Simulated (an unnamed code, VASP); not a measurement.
## Two plane-wave programs on HgH3

Contents of INCAR:

```
SYSTEM = HgH3
PREC = Accurate ; ENCUT = 600
EDIFF = 1E-6 ; ISMEAR = 0
SIGMA = 0.1 ; LREAL = .False.
LASPH = .True. ; NELM = 100
ALGO = Normal ; ISIF = 3
LWAVE = .False. ; LCHARG = .False.
GGA = PE ; IBRION = 2
NSW = 90 ; EDIFFG = -0.04
```

The input KPOINTS:

```
Automatic mesh
0
Gamma
  6 6 4
  0 0 0
```

The input POSCAR:

```
HgH3
1.0
    3.5683061400      0.0000000000      0.0000000000
   -1.7841530700      3.0902437700      0.0000000000
    0.0000000000      0.0000000000      5.3848703800
Hg H
1 3
Direct
    0.0000000000      0.0000000000      0.0000000000
    0.3333333300      0.6666666700      0.0000000000
    0.6666666700      0.3333333300      0.0000000000
    0.0000000000      0.0000000000      0.5000000000
```

Input for the unnamed code:

```yaml
crystal:
  lattice:
    - [3.56830614, 0.0, 0.0]
    - [-1.78415307, 3.09024377, 0.0]
    - [0.0, 0.0, 5.38487038]
  atoms:
    - { symbol: Hg, position: [0.0, 0.0, 0.0] }
    - { symbol: H, position: [0.33333333, 0.66666667, 0.0] }
    - { symbol: H, position: [0.66666667, 0.33333333, 0.0] }
    - { symbol: H, position: [0.0, 0.0, 0.5] }
basis:
  ecutwfc: 420
kpoints:
  mp_grid: { grid: [6, 6, 4] }
hamiltonian:
  xc: pbe
scf:
  occupations: { method: gaussian, width: 0.1 }
  lower_state_search: "off"
output:
  forces: true
  stress: true
  eigenvalues: true
relax:
  adjacent_minimum: "off"
  f_tol: 0.04
  max_steps: 70
  cell: { stress_tol: 0.4 }
```

Alike in both runs: task relaxation of cell and atoms; functional PBE; k mesh 6 × 6 × 4; occupations gaussian, width 0.1 eV; no spin polarisation.

```csv
,VASP,unnamed code
version,VASP 6.6.1,unnamed code
potentials or method,"VASP PAW PBE potentials, release 64 (Hg, H), cutoff 600 eV","scalar-relativistic, plane waves, PAW"
valence electrons in the cell,15,23
```

```tsv
	VASP	unnamed code	unnamed code less VASP
gap on the k mesh at the Fermi level, each at its own relaxed structure (eV)	none	none	-
relaxed volume (Å³/atom)	11.15	11.11	-0.036
relaxed cell length with the largest relative difference (Å)	3.725	3.721	-0.0043
```

A gap of «none» marks a metal or a gap that the smearing closes. VASP's potentials hold 15 valence electrons a cell and the unnamed code's 23, so a difference there can come from the potentials and not from the codes.

Neither program's run includes spin-orbit coupling. Noted on VASP's run: the volume moved by over 15 %.

How long it took:

- unnamed code: 9.4 s of wall time on 1 thread of an Intel Xeon Platinum 8488C (Sapphire Rapids), started by `dft run input.yaml --threads 1 --pin off --max-ram 2560MiB --backend cpu --events-out ev --progress --plain --runs-dir out`.

Each run was timed once on a host shared with other jobs, which can slow it. The unnamed code's time covers its whole relaxation, of 11 steps. The unnamed code was a development build.
